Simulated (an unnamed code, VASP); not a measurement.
# Two plane-wave programs on ScSb2N3

```
Sc Sb N
1.0
     4.60536    0.00000    0.00000
     0.00000    4.60536    0.00000
     0.00000    0.00000    6.35786
Sc Sb N
1 2 3
Cartesian
  0.0000 0.0000 2.8972
  2.3027 0.0000 2.7807
  0.0000 2.3027 2.7807
  2.3027 0.0000 1.2020
  0.0000 2.3027 1.2020
  0.0000 0.0000 4.7932
```

Alike in both runs: task relaxation of cell and atoms; functional PBE; k mesh 4 × 4 × 4; occupations gaussian, width 0.1 eV; no spin polarisation.

```csv
,VASP,unnamed code
version,VASP 6.6.1,unnamed code
potentials or method,"VASP PAW PBE potentials, release 64 (Sc_sv, Sb, N)","scalar-relativistic, plane waves, PAW"
plane-wave cutoff (eV),600,420
valence electrons in the cell,36,56
```

|  | VASP | unnamed code | unnamed code less VASP |
| --- | --- | --- | --- |
| gap on the k mesh at the Fermi level, each at its own relaxed structure (eV) | none | none | - |
| relaxed volume (Å³/atom) | 16.46 | 16.52 | +0.055 |
| relaxed length of the cell vector where the two differ most in proportion (Å) | 4.763 | 4.775 | +0.0117 |

A gap of «none» marks a metal or a gap that the smearing closes. VASP's potentials hold 36 valence electrons a cell and the unnamed code's 56, so a difference there can come from the potentials and not from the codes.

Neither program's run includes spin-orbit coupling. Noted on VASP's run: the volume moved by over 15 %.

Time and hardware:

|  | VASP | unnamed code |
| --- | --- | --- |
| wall time | not given | 223 s |
| run on | 1 core | 1 thread |
| processor | Intel Xeon 6975P-C (Granite Rapids) | Arm Neoverse V1 |
| launch command | `mpirun -np 1 vasp_std > vasp.out` | `dft run input.yaml --threads 1 --pin off --max-ram 2560MiB --backend cpu --events-out ev --progress --plain --runs-dir out` |

Each time is that of a single run on a shared host, so it is rough. The unnamed code's time covers its whole relaxation, of 24 steps. The unnamed code was a development build.
